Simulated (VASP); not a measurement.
# Ru (P6_3/mmc) in VASP: single point with r2SCAN

Aim: the single point of Ru with r2SCAN.

Everything below comes from runs of VASP 6.6.1. Logs are shortened: lines on timing, memory, paths and dates and some standing lists are left out, and cuts for length are marked.

## Step 1: The cell of the first run

Symmetry: P6_3/mmc, No. 194, hexagonal system. Conventional cell: a = 2.737 Å, b = 2.737 Å, c = 4.324 Å, α = 90.00°, β = 90.00°, γ = 120.00°. Ru (site symmetry -6m2) has 12 Ru at 2.68 to 2.74 Å within 3.5 Å.

## Step 2: Single point, r2SCAN

POSCAR reads:

```
Ru
1.0
    1.3682830000      2.3699360000      0.0000000000
   -1.3682830000      2.3699360000      0.0000000000
    0.0000000000      0.0000000000      4.3235980000
Ru
2
Direct
    0.3333300000      0.3333400000      0.2500000000
    0.6666600000      0.6666700000      0.7500000000
```

INCAR.step1 reads:

```
PREC = Accurate
ENCUT = 550
ISMEAR = -1
SIGMA = 0.1
LREAL = False
LASPH = True
NELM = 120
NBANDS = 21
GGA = PE
ALGO = Normal
EDIFF = 1E-5
LWAVE = True
LCHARG = False
GGA_COMPAT = False
```

INCAR.step2 reads:

```
PREC = Accurate
ENCUT = 550
EDIFF = 1E-6
ISMEAR = -1
SIGMA = 0.1
LREAL = False
LASPH = True
NELM = 120
ALGO = Normal
ISIF = 2
LWAVE = False
LCHARG = False
METAGGA = R2SCAN
LMIXTAU = True
NBANDS = 21
ISTART = 1
GGA_COMPAT = False
```

KPOINTS reads:

```
Automatic mesh
0
Gamma
  7 7 4
```

Potentials or basis: VASP PAW PBE potentials, release 64 (Ru_pv).

The run is started by

```console
> cat potpaw_PBE.64/Ru_pv/POTCAR > POTCAR
> cp INCAR.step1 INCAR
> mpirun -np 1 vasp_std > vasp.out
> cp INCAR.step2 INCAR
> mpirun -np 1 vasp_std > vasp.out
```

OUTCAR:

```text
PREC = Accurate
   ENCUT = 550
   EDIFF = 1E-6
   ISMEAR = -1
   LREAL = False
   LASPH = True
   NELM = 120
   ISIF = 2
   METAGGA = R2SCAN
   ISTART = 1

 ion  position               nearest neighbor table
   1  0.333  0.333  0.250-   2 2.68   2 2.68   2 2.68   2 2.68   2 2.68   2 2.68
   2  0.667  0.667  0.750-   1 2.68   1 2.68   1 2.68   1 2.68   1 2.68   1 2.68

  LATTYP: Found a hexagonal cell.
 ALAT       =     2.7365662813
 C/A-ratio  =     1.5799354211

  Lattice vectors:

 A1 = (   1.3682830000,  -2.3699360000,   0.0000000000)
 A2 = (   1.3682830000,   2.3699360000,   0.0000000000)
 A3 = (   0.0000000000,   0.0000000000,   4.3235980000)

Analysis of symmetry for initial positions (statically):
=====================================================================
 Subroutine PRICEL returns:
 Original cell was already a primitive cell.

 Routine SETGRP: Setting up the symmetry group for a
 hexagonal supercell.

 Subroutine GETGRP returns: Found  8 space group operations
 (whereof  2 operations were pure point group operations)
 out of a pool of 24 trial point group operations.

The static configuration has the point symmetry C_2 .
 The point group associated with its full space group is D_2h.

Analysis of symmetry for dynamics (positions and initial velocities):
=====================================================================
 Subroutine PRICEL returns:
 Original cell was already a primitive cell.

 Routine SETGRP: Setting up the symmetry group for a
 hexagonal supercell.

 Subroutine GETGRP returns: Found  8 space group operations
 (whereof  2 operations were pure point group operations)
 out of a pool of 24 trial point group operations.

The dynamic configuration has the point symmetry C_2 .
 The point group associated with its full space group is D_2h.

 Subroutine INISYM returns: Found  8 space group operations
 (whereof  2 operations are pure point group operations),
 and found     1 'primitive' translations

----------------------------------------------------------------------------------------

                                     Primitive cell

  volume of cell :      28.0406

  direct lattice vectors                    reciprocal lattice vectors
     1.368283000  2.369936000  0.000000000     0.365421481  0.210976161  0.000000000
    -1.368283000  2.369936000  0.000000000    -0.365421481  0.210976161  0.000000000
     0.000000000  0.000000000  4.323598000     0.000000000  0.000000000  0.231288848

  length of vectors
     2.736566281  2.736566281  4.323598000     0.421952366  0.421952366  0.231288848

  position of ions in fractional coordinates (direct lattice)
     0.333330000  0.333340000  0.250000000
     0.666660000  0.666670000  0.750000000

  ion indices of the primitive-cell ions
   primitive index   ion index
                 1           1
                 2           2

----------------------------------------------------------------------------------------

 KPOINTS: Automatic mesh

Automatic generation of k-mesh.
 Grid dimensions read from file:
 generate k-points for:    7    7    4

 Generating k-lattice:

  Cartesian coordinates                     Fractional coordinates (reciprocal lattice)
     0.052203069  0.030139452  0.000000000     0.142857143 -0.000000000  0.000000000
    -0.052203069  0.030139452  0.000000000    -0.000000000  0.142857143  0.000000000
     0.000000000  0.000000000  0.057822212     0.000000000  0.000000000  0.250000000

  Length of vectors
     0.060278909  0.060278909  0.057822212

  Shift w.r.t. Gamma in fractional coordinates (k-lattice)
     0.000000000  0.000000000  0.000000000

 Subroutine IBZKPT returns following result:
 ===========================================

 Found     48 irreducible k-points:

 Following reciprocal coordinates:
            Coordinates               Weight
  0.000000  0.000000  0.000000      1.000000
  0.142857  0.000000  0.000000      4.000000
  0.142857  0.142857  0.000000      2.000000
  0.285714  0.000000  0.000000      4.000000
  0.285714  0.285714  0.000000      2.000000
  0.428571  0.000000  0.000000      4.000000
[... 16 lines left out ...]
  0.428571  0.428571  0.250000      4.000000
  0.285714  0.142857  0.250000      8.000000
 [... further k-points ...]
   k-points           NKPTS =     48   k-points in BZ     NKDIM =     48   number of bands    NBANDS=     21
   number of dos      NEDOS =    301   number of ions     NIONS =      2
   total plane-waves  NPLWV =  20736
   dimension x,y,z NGX =    24 NGY =   24 NGZ =   36
   dimension x,y,z NGXF=    48 NGYF=   48 NGZF=   72
   ions per type =               2
   NGX,Y,Z   is equivalent  to a cutoff of  14.58, 14.58, 13.84 a.u.
   NGXF,Y,Z  is equivalent  to a cutoff of  29.16, 29.16, 27.68 a.u.
 SYSTEM =  unknown system
   PREC   = accura    normal or accurate (medium, high low for compatibility)
   ISTART =      1    job   : 0-new  1-cont  2-samecut
   ICHARG =      0    charge: 1-file 2-atom 10-const
   ISPIN  =      1    spin polarized calculation?
   LNONCOLLINEAR =      F non collinear calculations
   LSORBIT =      F    spin-orbit coupling
   LASPH  =      T    aspherical Exc in radial PAW
   ENCUT  =  550.0 eV  40.42 Ry    6.36 a.u.   5.23  5.23  8.27*2*pi/ulx,y,z
   NELM   =    120;   NELMIN=  2; NELMDL=  0     # of ELM steps
   EDIFF  = 0.1E-05   stopping-criterion for ELM
   LREAL  =      F    real-space projection
   EDIFFG = 0.1E-04   stopping-criterion for IOM
   NSW    =      0    number of steps for IOM
   IBRION =     -1    ionic relax: 0-MD 1-quasi-New 2-CG
   NFREE  =      0    steps in history (QN), initial steepest desc. (CG)
   ISIF   =      2    stress and relaxation
   ISYM   =      2    0-nonsym 1-usesym 2-fastsym
   POTIM  = 0.5000    time-step for ionic-motion
   TEBEG  =    0.0;   TEEND  =   0.0 temperature during run
   PSTRESS=    0.0 pullay stress
   NELECT =      28.0000    total number of electrons
   NUPDOWN=      -1.0000    fix difference up-down
   EMIN   =  10.00;   EMAX   =-10.00  energy-range for DOS
   EFERMI =   0.00;   METHOD = LEGACY
   ISMEAR =    -1;   SIGMA  =   0.10  broadening in eV -4-tet -1-fermi 0-gaus
   EFERMI_NEDOS =   21; number of points for ismear=-14 and -15
   IALGO  =     38    algorithm
   IMIX   =      4    mixing-type and parameters
     AMIX     =   0.40;   BMIX     =  1.00
     AMIX_MAG =   1.60;   BMIX_MAG =  1.00
  volume/ion in A,a.u.               =      14.02        94.61
  Fermi-wavevector in a.u.,A,eV,Ry     =   1.636307  3.092173 36.429624  2.677502
  Thomas-Fermi vector in A             =   2.727636
   LORBIT       =      0    0 simple, 1 ext, 2 COOP (PROOUT), +10 PAW based schemes
   METAGGA = R2SCAN    functional components
   LHFCALC =     F    Hartree Fock is set to
   AEXX    =    0.0000 exact exchange contribution
   IVDW    =     0    specifies the selected vdW correction
   LEPSILON=     F    determine dielectric tensor
   LRPA    =     F    only Hartree local field effects (RPA)
 non-spin polarized calculation
  energy-cutoff  :      550.00
  volume of cell :       28.04
 maximum number of plane-waves:       833
 NGX is ok and might be reduce to    24

 number of electron      28.0000006 magnetization

 Free energy of the ion-electron system (eV)
  ---------------------------------------------------
  ext. energy  EPLUGINS =         0.00000000
  ---------------------------------------------------
  free energy    TOTEN  =       -50.80656592 eV

  energy without entropy =      -50.72163067  energy(sigma->0) =      -50.76409830

 E-fermi :  12.1876     XC(G=0): -15.1717

 val. band max:       12.1743573529   @ k =  -0.1429   0.2857   0.0000
 cond. band min:      12.1966272942   @ k =  -0.1429   0.1429   0.0000
 fundamental gap:      0.0222699413
 Fermi energy:        12.1876289700

 k-point     1 :       0.0000    0.0000    0.0000
  band No.  band energies     occupation
      1     -32.8145      2.00000
      2     -31.8655      2.00000
      3     -31.8655      2.00000
      4     -31.6997      2.00000
      5     -31.6980      2.00000
      6     -31.6980      2.00000
[... 13 lines left out ...]
     20      20.5965      0.00000
     21      22.6080      0.00000

 k-point     2 :       0.1429    0.0000    0.0000
  band No.  band energies     occupation
      1     -32.7485      2.00000
      2     -32.0009      2.00000
      3     -31.9106      2.00000
      4     -31.8382      2.00000
      5     -31.7314      2.00000
      6     -31.7172      2.00000
[... 13 lines left out ...]
     20      20.5965      0.00000
     21      22.4913      0.00000

 k-point     3 :       0.1429    0.1429    0.0000
  band No.  band energies     occupation
      1     -32.7485      2.00000
      2     -32.0009      2.00000
      3     -31.9106      2.00000
      4     -31.8382      2.00000
      5     -31.7314      2.00000
      6     -31.7172      2.00000
[... 13 lines left out ...]
     20      20.5965      0.00000
     21      22.4912      0.00000

 k-point     4 :       0.2857    0.0000    0.0000
  band No.  band energies     occupation
      1     -32.5768      2.00000
      2     -32.3057      2.00000
      3     -32.1385      2.00000
      4     -32.0059      2.00000
      5     -31.8255      2.00000
      6     -31.7652      2.00000
[... 13 lines left out ...]
     20      20.5966      0.00000
     21      22.2267      0.00000

 k-point     5 :       0.2857    0.2857    0.0000
  band No.  band energies     occupation
      1     -32.5768      2.00000
      2     -32.3057      2.00000
      3     -32.1385      2.00000
      4     -32.0059      2.00000
      5     -31.8255      2.00000
      6     -31.7652      2.00000
[... 13 lines left out ...]
     20      20.5966      0.00000
     21      22.2267      0.00000
[... 382 lines left out ...]
     20      20.5965      0.00000
     21      25.2082      0.00000

 k-point    22 :       0.4286    0.0000    0.2500
  band No.  band energies     occupation
      1     -32.6574      2.00000
      2     -32.4967      2.00000
      3     -32.1805      2.00000
      4     -32.0392      2.00000
      5     -31.9147      2.00000
      6     -31.8468      2.00000
[... 13 lines left out ...]
     20      20.5966      0.00000
     21      22.7830      0.00000

 k-point    23 :       0.4286    0.4286    0.2500
  band No.  band energies     occupation
      1     -32.6574      2.00000
      2     -32.4967      2.00000
      3     -32.1805      2.00000
      4     -32.0392      2.00000
      5     -31.9147      2.00000
      6     -31.8468      2.00000
[... 13 lines left out ...]
     20      20.5966      0.00000
     21      22.7831      0.00000

 k-point    24 :       0.2857    0.1429    0.2500
  band No.  band energies     occupation
      1     -32.5699      2.00000
      2     -32.1910      2.00000
      3     -32.0920      2.00000
      4     -31.9704      2.00000
      5     -31.8173      2.00000
      6     -31.7984      2.00000
[... 13 lines left out ...]
     20      20.5966      0.00000
     21      25.4623      0.00000

 [... further k-points ...]

------------------------ aborting loop because EDIFF is reached ----------------------------------------

  FORCE on cell =-STRESS in cart. coord.  units (eV):
  Direction    XX          YY          ZZ          XY          YZ          ZX
  --------------------------------------------------------------------------------------
  -------------------------------------------------------------------------------------
  Total       -1.4085374     -1.4084696     -2.3687312      0.0000000     -0.0000000      0.0000000
  in kB      -80.4805832    -80.4767096   -135.3438464      0.0000000     -0.0000000      0.0000000
  external PRESSURE =     -98.7670464 kB  Pullay stress =       0.0000000 kB

 VOLUME and BASIS-vectors are now :
 -----------------------------------------------------------------------------
  energy-cutoff  :      550.00
  volume of cell :       28.04
      direct lattice vectors                 reciprocal lattice vectors
     1.368283000  2.369936000  0.000000000     0.365421481  0.210976161  0.000000000
    -1.368283000  2.369936000  0.000000000    -0.365421481  0.210976161  0.000000000
     0.000000000  0.000000000  4.323598000     0.000000000  0.000000000  0.231288848

 POSITION                                       TOTAL-FORCE (eV/Angst)
 -----------------------------------------------------------------------------------
     -0.00001      1.57997      1.08090         0.000000     -0.000083      0.000000
     -0.00001      3.15991      3.24270         0.000000      0.000083     -0.000000
 -----------------------------------------------------------------------------------
    total drift:                                0.000000     -0.000000     -0.000000

  FREE ENERGIE OF THE ION-ELECTRON SYSTEM (eV)
  ---------------------------------------------------
  free  energy   TOTEN  =       -50.8065659225 eV

  energy  without entropy=      -50.7216306703  energy(sigma->0) =      -50.76409830
```

Wall time 94 s (1 thread of Intel Xeon (Emerald Rapids), shared host); peak memory 0.17 GiB.

What came out:

```yaml
Free_energy: -50.8066 eV
Pressure: -9.9 GPa
Band_gap_on_the_k_mesh: zero (bands 14 and 15 overlap by 2.70 eV)
```

Caveat: the k points lie up to 0.38 Å⁻¹ apart, too coarse for converged energies and pressures of a metal; an empty level that is flat over the whole mesh can mark a ghost state of the potentials, or a narrow d or f band; the PAW data sets were made with another functional, which shifts forces and pressure a little.

The gap in the log of VASP goes by the Fermi energy; the results here count the filled bands.